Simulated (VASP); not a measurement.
Ir:

```
CELL_PARAMETERS angstrom
0.00000 1.90102 1.90102
1.90102 0.00000 1.90102
1.90102 1.90102 0.00000
ATOMIC_POSITIONS crystal
Ir 0.00000 0.00000 0.00000
```

| Item | Value |
| --- | --- |
| Program | VASP 6.6.1 |
| Task | relaxation of cell and atoms |
| Functional | PBEsol |
| Potentials or basis | VASP PAW PBE potentials, release 64 (Ir) |
| Cutoff | 500 eV |
| k mesh | 8 × 8 × 8 |
| Occupations | gaussian, width 0.1 eV |
| Spin | no spin polarisation |

At the start: pressure 11.8 GPa; volume 13.74 Å³/atom.

Question: Where does the relaxation end?

Answer: Over 4 steps the energy falls by 14.1 meV/atom and the volume is 14.14 Å³/atom (+2.9 %); space group Fm-3m (No. 225, to 0.1 Å) before and after.

The path:
| step | energy change (eV) | largest force (eV/Å) | pressure (GPa) | volume (Å³) |
| --- | --- | --- | --- | --- |
| 1 | 0.0000 | 0.0000 | 11.80 | 13.74 |
| 2 | 0.1844 | 0.0000 | -32.92 | 15.85 |
| 3 | -0.0141 | 0.0000 | -0.59 | 14.16 |
| 4 | -0.0141 | 0.0000 | -0.03 | 14.14 |

Final structure:
```xyz
1
Lattice="0.0000 1.9192 1.9192 1.9192 0.0000 1.9192 1.9192 1.9192 0.0000" Properties=species:S:1:pos:R:3 pbc="T T T"
Ir    0.0000    0.0000    0.0000
```

Caveat: the PAW data sets were made with another functional, which shifts forces and pressure a little.

Time and hardware: the PBEsol cell relaxation behind this took 9 s of wall time on one MPI rank of Intel Xeon 8481C. Launch command: `mpirun -np 1 vasp_std > vasp.out`. The host was shared with other jobs, which can slow a run.
